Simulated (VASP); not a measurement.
# SiGe in VASP: single point with PBE+D3(BJ)

Aim: the single point of SiGe with PBE+D3(BJ).

Everything below comes from runs of VASP 6.6.1. Logs are shortened: lines on timing, memory, paths and dates and some standing lists are left out, and cuts for length are marked.

## Step 1: The cell of the first run

The cell holds a slab with vacuum, 4 atoms: a = 3.921 Å, b = 3.921 Å, c = 18.676 Å, α = 90.00°, β = 90.00°, γ = 120.00°.

## Step 2: Single point, PBE+D3(BJ)

The input, INCAR:

```
SYSTEM = SiGe
PREC = Accurate
ENCUT = 410
EDIFF = 1E-6
ISMEAR = 0
SIGMA = 0.1
LREAL = .FALSE.
LASPH = .TRUE.
NELM = 120
ALGO = Normal
ISIF = 2
LWAVE = .FALSE.
LCHARG = .FALSE.
LDIPOL = .TRUE.
IDIPOL = 3
DIPOL = 0.5 0.5 0.346
GGA = PE
IVDW = 12
NBANDS = 26
GGA_COMPAT = .FALSE.
NELMDL = -8
```

The input, KPOINTS:

```
regular mesh
0
G
  9 9 1
  0 0 0
```

The input, POSCAR:

```
SiGe
1.0
    3.9205607086      0.0000000000      0.0000000000
   -1.9602803543      3.3953051707      0.0000000000
    0.0000000000      0.0000000000     18.6764400429
Si Ge
2 2
Direct
    0.3333333333      0.6666666667      0.2794822109
    0.6666666667      0.3333333333      0.4508184955
    0.6666666667      0.3333333333      0.2409452760
    0.3333333333      0.6666666667      0.4127851181
```

Potentials or basis: VASP PAW PBE potentials, release 64 (Si, Ge_d).

On the command line:

```bash
$ cat potpaw_PBE.64/Si/POTCAR potpaw_PBE.64/Ge_d/POTCAR > POTCAR
$ mpirun -np 1 vasp_std > vasp.out
```

OUTCAR:

```text
SYSTEM = SiGe
   PREC = Accurate
   ENCUT = 410
   EDIFF = 1E-6
   ISMEAR = 0
   LREAL = .FALSE.
   LASPH = .TRUE.
   NELM = 120
   ISIF = 2
   GGA = PE
   IVDW = 12
   NELMDL = -8
 IVDW          = 12

 ion  position               nearest neighbor table
   1  0.333  0.667  0.279-   3 2.38   3 2.38   3 2.38   4 2.49
   2  0.667  0.333  0.451-   4 2.37   4 2.37   4 2.37
   3  0.667  0.333  0.241-   1 2.38   1 2.38   1 2.38
   4  0.333  0.667  0.413-   2 2.37   2 2.37   2 2.37   1 2.49

  LATTYP: Found a hexagonal cell.
 ALAT       =     3.9205607086
 C/A-ratio  =     4.7637165781

  Lattice vectors:

 A1 = (   3.9205607086,   0.0000000000,   0.0000000000)
 A2 = (  -1.9602803543,   3.3953051707,   0.0000000000)
 A3 = (   0.0000000000,   0.0000000000,  18.6764400429)

Analysis of symmetry for initial positions (statically):
=====================================================================
 Subroutine PRICEL returns:
 Original cell was already a primitive cell.

 Routine SETGRP: Setting up the symmetry group for a
 hexagonal supercell.

 Subroutine GETGRP returns: Found  6 space group operations
 (whereof  6 operations were pure point group operations)
 out of a pool of 24 trial point group operations.

The static configuration has the point symmetry C_3v.

Analysis of symmetry for dynamics (positions and initial velocities):
=====================================================================
 Subroutine PRICEL returns:
 Original cell was already a primitive cell.

 Routine SETGRP: Setting up the symmetry group for a
 hexagonal supercell.

 Subroutine GETGRP returns: Found  6 space group operations
 (whereof  6 operations were pure point group operations)
 out of a pool of 24 trial point group operations.

The dynamic configuration has the point symmetry C_3v.

 Subroutine INISYM returns: Found  6 space group operations
 (whereof  6 operations are pure point group operations),
 and found     1 'primitive' translations

----------------------------------------------------------------------------------------

                                     Primitive cell

  volume of cell :     248.6114

  direct lattice vectors                    reciprocal lattice vectors
     3.920560709  0.000000000  0.000000000     0.255065557  0.147262168  0.000000000
    -1.960280354  3.395305171  0.000000000     0.000000000  0.294524336  0.000000000
     0.000000000  0.000000000 18.676440043     0.000000000  0.000000000  0.053543395

  length of vectors
     3.920560709  3.920560709 18.676440043     0.294524336  0.294524336  0.053543395

  position of ions in fractional coordinates (direct lattice)
     0.333333333  0.666666667  0.279482211
     0.666666667  0.333333333  0.450818496
     0.666666667  0.333333333  0.240945276
     0.333333333  0.666666667  0.412785118

  ion indices of the primitive-cell ions
   primitive index   ion index
                 1           1
                 2           2
                 3           3
                 4           4

----------------------------------------------------------------------------------------

 KPOINTS: regular mesh

Automatic generation of k-mesh.
 Grid dimensions read from file:
 generate k-points for:    9    9    1

 Generating k-lattice:

  Cartesian coordinates                     Fractional coordinates (reciprocal lattice)
     0.028340617  0.016362463  0.000000000     0.111111111  0.000000000  0.000000000
     0.000000000  0.032724926  0.000000000     0.000000000  0.111111111  0.000000000
     0.000000000  0.000000000  0.053543395     0.000000000  0.000000000  1.000000000

  Length of vectors
     0.032724926  0.032724926  0.053543395

  Shift w.r.t. Gamma in fractional coordinates (k-lattice)
     0.000000000  0.000000000  0.000000000

 Subroutine IBZKPT returns following result:
 ===========================================

 Found     12 irreducible k-points:

 Following reciprocal coordinates:
            Coordinates               Weight
  0.000000  0.000000  0.000000      1.000000
  0.111111 -0.000000  0.000000      6.000000
  0.222222 -0.000000  0.000000      6.000000
  0.333333  0.000000  0.000000      6.000000
  0.444444 -0.000000  0.000000      6.000000
  0.111111  0.111111  0.000000      6.000000
  0.222222  0.111111  0.000000     12.000000
  0.333333  0.111111  0.000000     12.000000
  0.444444  0.111111  0.000000      6.000000
  0.222222  0.222222  0.000000      6.000000
  0.333333  0.222222  0.000000     12.000000
  0.333333  0.333333  0.000000      2.000000
   k-points           NKPTS =     12   k-points in BZ     NKDIM =     12   number of bands    NBANDS=     26
   number of dos      NEDOS =    301   number of ions     NIONS =      4
   total plane-waves  NPLWV =  98784
   dimension x,y,z NGX =    28 NGY =   28 NGZ =  126
   dimension x,y,z NGXF=    56 NGYF=   56 NGZF=  252
   ions per type =               2   2
   NGX,Y,Z   is equivalent  to a cutoff of  11.87, 11.87, 11.22 a.u.
   NGXF,Y,Z  is equivalent  to a cutoff of  23.75, 23.75, 22.43 a.u.
 SYSTEM =  SiGe
   PREC   = accura    normal or accurate (medium, high low for compatibility)
   ISTART =      0    job   : 0-new  1-cont  2-samecut
   ICHARG =      2    charge: 1-file 2-atom 10-const
   ISPIN  =      1    spin polarized calculation?
   LNONCOLLINEAR =      F non collinear calculations
   LSORBIT =      F    spin-orbit coupling
   LASPH  =      T    aspherical Exc in radial PAW
   ENCUT  =  410.0 eV  30.13 Ry    5.49 a.u.   6.47  6.47 30.83*2*pi/ulx,y,z
   NELM   =    120;   NELMIN=  2; NELMDL= -8     # of ELM steps
   EDIFF  = 0.1E-05   stopping-criterion for ELM
   LREAL  =      F    real-space projection
   EDIFFG = 0.1E-04   stopping-criterion for IOM
   NSW    =      0    number of steps for IOM
   IBRION =     -1    ionic relax: 0-MD 1-quasi-New 2-CG
   NFREE  =      0    steps in history (QN), initial steepest desc. (CG)
   ISIF   =      2    stress and relaxation
   ISYM   =      2    0-nonsym 1-usesym 2-fastsym
   POTIM  = 0.5000    time-step for ionic-motion
   TEBEG  =    0.0;   TEEND  =   0.0 temperature during run
   PSTRESS=    0.0 pullay stress
   NELECT =      36.0000    total number of electrons
   NUPDOWN=      -1.0000    fix difference up-down
   EMIN   =  10.00;   EMAX   =-10.00  energy-range for DOS
   EFERMI =   0.00;   METHOD = LEGACY
   ISMEAR =     0;   SIGMA  =   0.10  broadening in eV -4-tet -1-fermi 0-gaus
   EFERMI_NEDOS =   21; number of points for ismear=-14 and -15
   IALGO  =     38    algorithm
   IMIX   =      4    mixing-type and parameters
     AMIX     =   0.40;   BMIX     =  1.00
     AMIX_MAG =   1.60;   BMIX_MAG =  1.00
  volume/ion in A,a.u.               =      62.15       419.43
  Fermi-wavevector in a.u.,A,eV,Ry     =   0.859677  1.624554 10.055311  0.739045
  Thomas-Fermi vector in A             =   1.977068
   LORBIT       =      0    0 simple, 1 ext, 2 COOP (PROOUT), +10 PAW based schemes
   GGA     = PE    functional components
   LHFCALC =     F    Hartree Fock is set to
   AEXX    =    0.0000 exact exchange contribution
   IVDW    =    12    specifies the selected vdW correction
   LEPSILON=     F    determine dielectric tensor
   LRPA    =     F    only Hartree local field effects (RPA)
 non-spin polarized calculation
 Gauss-broadening in eV      SIGMA  =   0.10
  energy-cutoff  :      410.00
  volume of cell :      248.61
 maximum number of plane-waves:      4741
 NGX is ok and might be reduce to    28
   NGX = 13   NGY = 13   NGZ = 61

 dipolmoment           0.000000      0.000000     -0.003906 electrons x Angstroem

 number of electron      35.9999998 magnetization

 dipolmoment           0.000000      0.000000      0.003853 electrons x Angstroem

 Free energy of the ion-electron system (eV)
  ---------------------------------------------------
  ext. energy  EPLUGINS =         0.00000000
  ---------------------------------------------------
  free energy    TOTEN  =       -17.79802963 eV

  energy without entropy =      -17.78605580  energy(sigma->0) =      -17.79204272

 E-fermi :  -1.2517     XC(G=0):  -4.1142

 val. band max:       -1.2610007269   @ k =   0.2222   0.2222   0.0000
 cond. band min:      -1.1953198389   @ k =   0.2222   0.2222   0.0000
 fundamental gap:      0.0656808880
 Fermi energy:        -1.2516688404

 k-point     1 :       0.0000    0.0000    0.0000
  band No.  band energies     occupation
      1     -25.5533      2.00000
      2     -25.5264      2.00000
      3     -25.5264      2.00000
      4     -25.4998      2.00000
      5     -25.4998      2.00000
      6     -25.4594      2.00000
[... 18 lines left out ...]
     25       2.8616      0.00000
     26       3.0517      0.00000

 k-point     2 :       0.1111   -0.0000    0.0000
  band No.  band energies     occupation
      1     -25.5526      2.00000
      2     -25.5268      2.00000
      3     -25.5261      2.00000
      4     -25.4999      2.00000
      5     -25.4990      2.00000
      6     -25.4587      2.00000
[... 18 lines left out ...]
     25       3.2230      0.00000
     26       3.2296      0.00000

 k-point     3 :       0.2222   -0.0000    0.0000
  band No.  band energies     occupation
      1     -25.5510      2.00000
      2     -25.5279      2.00000
      3     -25.5256      2.00000
      4     -25.5003      2.00000
      5     -25.4969      2.00000
      6     -25.4570      2.00000
[... 224 lines left out ...]
 k-point    11 :       0.3333    0.2222    0.0000
  band No.  band energies     occupation
      1     -25.5471      2.00000
      2     -25.5295      2.00000
      3     -25.5257      2.00000
      4     -25.4988      2.00000
      5     -25.4942      2.00000
      6     -25.4529      2.00000
[... 18 lines left out ...]
     25       4.7988      0.00000
     26       5.3082      0.00000

 k-point    12 :       0.3333    0.3333    0.0000
  band No.  band energies     occupation
      1     -25.5467      2.00000
      2     -25.5294      2.00000
      3     -25.5261      2.00000
      4     -25.4976      2.00000
      5     -25.4952      2.00000
      6     -25.4525      2.00000
[... 18 lines left out ...]
     25       5.2577      0.00000
     26       5.5735      0.00000

------------------------ aborting loop because EDIFF is reached ----------------------------------------

 vacuum level on the upper side and lower side of the slab       (xc-potential included)        -0.134        -0.172

 Edisp (eV)   -0.94548

 E8    (eV) :    -0.4268

  FORCE on cell =-STRESS in cart. coord.  units (eV):
  Direction    XX          YY          ZZ          XY          YZ          ZX
  --------------------------------------------------------------------------------------
  -------------------------------------------------------------------------------------
  Total       0.07420     0.07420    -0.14399     0.00000     0.00000     0.00000
  in kB       0.47820     0.47820    -0.92792     0.00000     0.00000     0.00000
  external pressure =        0.01 kB  Pullay stress =        0.00 kB

 VOLUME and BASIS-vectors are now :
 -----------------------------------------------------------------------------
  energy-cutoff  :      410.00
  volume of cell :      248.61
      direct lattice vectors                 reciprocal lattice vectors
     3.920560709  0.000000000  0.000000000     0.255065557  0.147262168  0.000000000
    -1.960280354  3.395305171  0.000000000     0.000000000  0.294524336  0.000000000
     0.000000000  0.000000000 18.676440043     0.000000000  0.000000000  0.053543395

 POSITION                                       TOTAL-FORCE (eV/Angst)
 -----------------------------------------------------------------------------------
     -0.00000      2.26354      5.21973         0.000000     -0.000000     -0.004261
      1.96028      1.13177      8.41968        -0.000000      0.000000     -0.008174
      1.96028      1.13177      4.50000        -0.000000      0.000000      0.008596
     -0.00000      2.26354      7.70936         0.000000      0.000000      0.003839
 -----------------------------------------------------------------------------------
    total drift:                               -0.000001      0.000000      0.001996

  FREE ENERGIE OF THE ION-ELECTRON SYSTEM (eV)
  ---------------------------------------------------
  free  energy   TOTEN  =       -18.7435106633 eV

  energy  without entropy=      -18.7315368333  energy(sigma->0) =      -18.73752375

 vacuum level on the upper side and lower side of the slab         3.293         3.259
```

Wall time 3.4 min (1 thread of Intel Xeon 8481C, shared host); peak memory 0.32 GiB.

Results:

* Free energy: -18.7435 eV
* Largest force: 0.009 eV/Å
* Band gap on the k mesh: 0.07 eV
* Dispersion energy per atom: -0.236 eV

Forces on the atoms (eV/Å):
```
Si   0.000  0.000 -0.004
Si   0.000  0.000 -0.008
Ge   0.000  0.000  0.009
Ge   0.000  0.000  0.004
```

Caveat: semilocal functionals underestimate gaps, and a narrow one can read as zero.
